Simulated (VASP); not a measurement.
Set up this calculation in VASP 6.6.1, as the native input.

- Task: relaxation of cell and atoms
- Functional: PBE
- Potentials or basis: VASP PAW PBE potentials, release 64 (Dy_3, Mg, F), 4f in core
- Cutoff: 600 eV
- k mesh: 6 × 6 × 1
- Occupations: gaussian, width 0.2 eV
- Spin: no spin polarisation
- Dipole correction: no
- Mended: yes
- Further INCAR settings: ALGO = Normal; EDIFF = 1e-07; IBRION = 2; EDIFFG = -0.025; NSW = 80; ISIF = 3

The structure of DyMgF lies in POSCAR:

```
DyMgF
1.0
    3.4353683877     -0.0170117722      0.0310462548
   -0.0170117722      3.4552301331      0.0194266830
    0.1839799684      0.1151224370     20.2572031463
Dy Mg F
4 4 4
Direct
   -0.0152708052      0.5105226076      0.1914564084
   -0.0102015681      0.4994961501      0.6883285917
    0.4980821708      0.0150496462      0.3110552176
    0.5209368693      0.0058609695      0.8104344421
    1.0265745575      0.4749166190      0.4404576669
    0.9900418372      0.5263825499      0.9400486905
    0.4979499001      0.0010339943      0.0547548358
    0.5032140362     -0.0121564939      0.5614149656
   -0.0147588330     -0.0037005933     -0.0032531627
    0.0085132300     -0.0007168886      0.5025768180
    0.5096409423      0.4913017402      0.0012910421
    0.4852776628      0.4920096990      0.5014344841
```

These files were run (other wordings do the same):

INCAR

```
SYSTEM = DyMgF
ALGO = Normal
EDIFF = 1E-7
EDIFFG = -0.025
ENCUT = 600
GGA = PE
GGA_COMPAT = .FALSE.
IBRION = 2
ISIF = 3
ISMEAR = 0
LASPH = .TRUE.
LCHARG = .FALSE.
LMAXMIX = 6
LREAL = .FALSE.
LWAVE = .FALSE.
NELM = 200
NELMIN = 4
NSW = 80
PREC = Accurate
SIGMA = 0.2
```

KPOINTS

```
k-points
0
G
  6 6 1
  0 0 0
```

Potentials or basis: VASP PAW PBE potentials, release 64 (Dy_3, Mg, F), 4f in core.

Run with:

```console
$ cat potpaw_PBE.64/Dy_3/POTCAR potpaw_PBE.64/Mg/POTCAR potpaw_PBE.64/F/POTCAR > POTCAR
$ mpirun -np 1 vasp_std > vasp.out
```

Results of the run:

| Quantity | Value |
| --- | --- |
| Relaxed volume | 20.95 Å³/atom |
| Relaxed cell | a = 3.480 Å, b = 3.486 Å, c = 20.725 Å, α = 90.03°, β = 90.03°, γ = 89.97° |
| Space group after relaxing (to 0.1 Å) | P4/nmm (No. 129) |
| Energy gained by relaxing | 23.4 meV/atom |
| Ionic steps | 16 |
| Pressure after relaxing | 0.0 GPa |
| Largest force after relaxing | 0.024 eV/Å |
| Band gap on the k mesh | zero (bands 36 and 37 overlap by 0.53 eV) |

Caveat: spin-orbit coupling is left out, which moves the levels of the heavy elements; the 4f electrons are frozen in the core, so they carry no moment and show no levels; the run has no spin polarisation.

Run time: 34 min on 1 thread of Intel(R) Xeon(R) 6975P-C (Granite Rapids), with other jobs on the host, peak memory 0.54 GiB.
